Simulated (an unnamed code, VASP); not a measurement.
## Two plane-wave programs on Hf3N2

```
Hf N
1.0
     1.70265    0.98303    6.59273
    -1.70265    0.98303    6.59273
     0.00000   -1.96606    6.59273
Hf N
3 2
Direct
  0.74586 0.74586 0.74586
  0.25414 0.25414 0.25414
  0.00000 0.00000 0.00000
  0.61674 0.61674 0.61674
  0.38326 0.38326 0.38326
```

Alike in both runs: functional r2SCAN; k mesh 1 × 1 × 1; occupations gaussian, width 0.1 eV; no spin polarisation.

The unnamed code relaxed the structure, and its values are those at the end. VASP's run is a single point on that final structure, the one shown.

```csv
,VASP,unnamed code
version,VASP 6.6.1,unnamed code
potentials or method,"VASP PAW PBE potentials, release 64 (Hf_pv, N)","scalar-relativistic, plane waves, PAW"
plane-wave cutoff (eV),520,500
valence electrons in the cell,40,88
```

VASP gave:

* gap on the k mesh at the Fermi level (eV): 3.39
* least direct gap on the mesh (eV): 3.39
* pressure (GPa): -3.1
* rms of the force components (eV/Å): 0.193

Task: What did the unnamed code give for the same quantities?

Result: gap on the k mesh at the Fermi level (eV): 3.49; least direct gap on the mesh (eV): 3.49; pressure (GPa): 0.0; rms of the force components (eV/Å): 0.003.

VASP's potentials were made for PBE, not for r2SCAN. The functional is the same, so the differences come from potentials, cutoffs and numerics. VASP's potentials hold 40 valence electrons a cell and the unnamed code's 88, so a difference there can come from the potentials and not from the codes.

The k mesh is coarse, so the values compare programs but aren't converged. Neither program's run includes spin-orbit coupling.

Time and hardware:

- unnamed code: 76 s of wall time on 1 thread of an Intel Xeon at 2.5 GHz (Skylake/Cascade Lake), started by `dft run input.yaml --threads 1 --pin off --max-ram 2560MiB --backend cpu --events-out ev --progress --plain --runs-dir out`.

Each time is that of a single run on a shared host, so it is rough. The unnamed code's time covers its whole relaxation, of 14 steps. The unnamed code was a development build.
